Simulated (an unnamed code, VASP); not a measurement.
Two plane-wave programs on Ta2N

```xyz
3
Lattice="3.0347 0.0000 0.0000 -1.5174 2.6281 0.0000 0.0000 0.0000 4.8731" Properties=species:S:1:pos:R:3 pbc="T T T"
Ta    1.5174    0.8760    3.6387
Ta    0.0000    1.7521    1.2344
N     0.0000    0.0000    0.0000
```

Alike in both runs: task single point; functional LDA; k mesh 18 × 18 × 10; occupations gaussian, width 0.15 eV; no spin polarisation.

|  | VASP | unnamed code |
| --- | --- | --- |
| version | VASP 6.6.1 | unnamed code |
| potentials or method | VASP PAW LDA potentials, release 64 (Ta_sv_GW, N) | scalar-relativistic, plane waves, PAW |
| plane-wave cutoff (eV) | 700 | 520 |
| valence electrons in the cell | 31 | 31 |

The unnamed code gave:

```
gap on the k mesh at the Fermi level (eV)                     : none
pressure (GPa)                                                : 0.1
traceless stress, the component that is largest in VASP (GPa) : -3.84
rms of the force components (eV/Å)                            : 0.105
```

Which values does VASP return?

gap on the k mesh at the Fermi level (eV): none; pressure (GPa): 1.0; traceless stress, the component that is largest in VASP (GPa): -3.98; rms of the force components (eV/Å): 0.124.

The unnamed code warns that its potentials were made for another functional, while VASP's fit it. LDA's correlation is that of Perdew and Zunger in VASP and of Perdew and Wang (1992) in the unnamed code. Atom by atom the forces differ by 0.019 eV/Å (rms over components). A gap of «none» marks a metal or a gap that the smearing closes.

Spin-orbit coupling is off throughout.

Time and hardware:

- unnamed code: 15 s of wall time on 2 threads of an Arm Neoverse N1, started by `dft run input.yaml --threads 2 --pin off --max-ram 4096MiB --backend cpu --events-out ev --progress --plain --runs-dir out`.

Each run was timed once on a shared host, so it is rough. A run may also have computed things that aren't shown. The unnamed code was a development build. These times show the scale of the cost.
